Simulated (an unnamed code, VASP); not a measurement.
**CdH2O2: VASP beside the unnamed code**

```
CELL_PARAMETERS angstrom
3.56369 0.00000 0.00000
-1.78184 3.08625 0.00000
0.00000 0.00000 4.51833
ATOMIC_POSITIONS crystal
Cd 0.00000 0.00000 0.00000
H 0.66667 0.33333 0.55096
H 0.33333 0.66667 0.44904
O 0.66667 0.33333 0.75937
O 0.33333 0.66667 0.24063
```

Alike in both runs: task single point; functional PBEsol; k mesh 12 × 12 × 8; occupations gaussian, width 0.05 eV; no spin polarisation.

```csv
,VASP,unnamed code
version,VASP 6.6.1,unnamed code
potentials or method,"VASP PAW PBE potentials, release 64 (Cd, H, O)","scalar-relativistic, plane waves, PAW"
plane-wave cutoff (eV),520,420
valence electrons in the cell,26,34
```

The unnamed code gave:

```
gap on the k mesh at the Fermi level (eV)                     : 1.63
least direct gap on the mesh (eV)                             : 2.04
pressure (GPa)                                                : 1.4
traceless stress, the component that is largest in VASP (GPa) : 9.13
rms of the force components (eV/Å)                            : 1.003
```

**Question.** Estimate VASP's values.

**Answer.** gap on the k mesh at the Fermi level (eV): 1.62; least direct gap on the mesh (eV): 2.03; pressure (GPa): 2.3; traceless stress, the component that is largest in VASP (GPa): 9.77; rms of the force components (eV/Å): 1.087.

VASP's potentials were made for PBE, not for PBEsol. Atom by atom the forces differ by 0.087 eV/Å (rms over components). The functional is the same, so the differences come from potentials, cutoffs and numerics. VASP's potentials hold 26 valence electrons a cell and the unnamed code's 34, so a difference there can come from the potentials and not from the codes.
